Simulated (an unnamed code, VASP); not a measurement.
**Two plane-wave programs on SnBi4Te**

Contents of INCAR:

```
SYSTEM = SnBi4Te
PREC = Accurate
ENCUT = 500
EDIFF = 1E-6
ISMEAR = 0
SIGMA = 0.2
LREAL = .False.
LASPH = .True.
NELM = 120
ALGO = Normal
ISIF = 2
LWAVE = .False.
LCHARG = .True.
GGA = PE
LELF = .True.
LVHAR = .True.
NBANDS = 92
GGA_COMPAT = .False.
```

KPOINTS

```
regular mesh
0
Gamma
  6 6 1
  0 0 0
```

The input POSCAR:

```
SnBi4Te
1.0
    4.5785333415      0.0000000000      0.0000000000
    0.0000000000      4.5785333415      0.0000000000
    0.0000000000      0.0000000000     19.9400387684
Sn Bi Te
2 8 2
Direct
    1.0000000000      0.5000000000      0.9284612122
    0.5000000000      1.0000000000      0.0715387878
    1.0000000000      0.5000000000      0.6032155413
    0.0000000000      0.5000000000      0.4254216260
    1.0000000000      0.5000000000      0.2685401849
    1.0000000000      0.5000000000      0.7590610717
    0.5000000000      1.0000000000      0.3967844587
    0.5000000000      1.0000000000      0.5745783740
    0.5000000000      1.0000000000      0.2409389283
    0.5000000000      1.0000000000      0.7314598151
    1.0000000000      0.5000000000      0.0797589740
    0.5000000000      0.0000000000      0.9202410260
```

Input for the unnamed code:

```yaml
crystal:
  lattice:
    - [4.5785333415, 0.0, 0.0]
    - [0.0, 4.5785333415, 0.0]
    - [0.0, 0.0, 19.9400387684]
  atoms:
    - { symbol: Sn, position: [1.0, 0.5, 0.9284612122] }
    - { symbol: Sn, position: [0.5, 1.0, 0.0715387878] }
    - { symbol: Bi, position: [1.0, 0.5, 0.6032155413] }
    - { symbol: Bi, position: [0.0, 0.5, 0.425421626] }
    - { symbol: Bi, position: [1.0, 0.5, 0.2685401849] }
    - { symbol: Bi, position: [1.0, 0.5, 0.7590610717] }
    - { symbol: Bi, position: [0.5, 1.0, 0.3967844587] }
    - { symbol: Bi, position: [0.5, 1.0, 0.574578374] }
    - { symbol: Bi, position: [0.5, 1.0, 0.2409389283] }
    - { symbol: Bi, position: [0.5, 1.0, 0.7314598151] }
    - { symbol: Te, position: [1.0, 0.5, 0.079758974] }
    - { symbol: Te, position: [0.5, 0.0, 0.920241026] }
basis:
  ecutwfc: 420
kpoints:
  mp_grid: { grid: [6, 6, 1] }
hamiltonian:
  xc: pbe
scf:
  occupations: { method: gaussian, width: 0.2 }
  lower_state_search: "off"
output:
  forces: true
  stress: true
  eigenvalues: true
```

Alike in both runs: task single point; functional PBE; k mesh 6 × 6 × 1; occupations gaussian, width 0.2 eV; no spin polarisation.

|  | VASP | unnamed code |
| --- | --- | --- |
| version | VASP 6.6.1 | unnamed code |
| potentials or method | VASP PAW PBE potentials, release 64 (Sn_d, Bi_d, Te) | scalar-relativistic, plane waves, PAW |
| plane-wave cutoff (eV) | 500 | 420 |
| valence electrons in the cell | 160 | 180 |

```csv
,VASP,unnamed code,unnamed code less VASP
gap on the k mesh at the Fermi level (eV),none,none,-
pressure (GPa),0.1,0.1,+0.04
"traceless stress, the component that is largest in VASP (GPa)",-0.69,-0.70,-0.008
rms of the force components (eV/Å),0.054,0.052,-0.0021
```

Atom by atom the forces differ by 0.003 eV/Å (rms over components). A gap of «none» marks a metal or a gap that the smearing closes. With one functional, cell and mesh, what is left measures potentials, basis and numerics. VASP's potentials hold 160 valence electrons a cell and the unnamed code's 180, so a difference there can come from the potentials and not from the codes.

Neither program's run includes spin-orbit coupling.

Time and hardware:

|  | unnamed code | VASP |
| --- | --- | --- |
| wall time | 35 s | not given |
| run on | 1 thread | 1 core |
| processor | Intel Xeon Platinum 8259CL (Skylake/Cascade Lake) | virtual AMD Turin |
| launch command | `dft run input.yaml --threads 1 --pin off --max-ram 2560MiB --backend cpu --events-out ev --progress --plain --runs-dir out` | `mpirun -np 1 vasp_std > vasp.out` |

Each run was timed once on a host shared with other jobs, which can slow it. A run may also have computed things that aren't shown. The unnamed code was a development build.
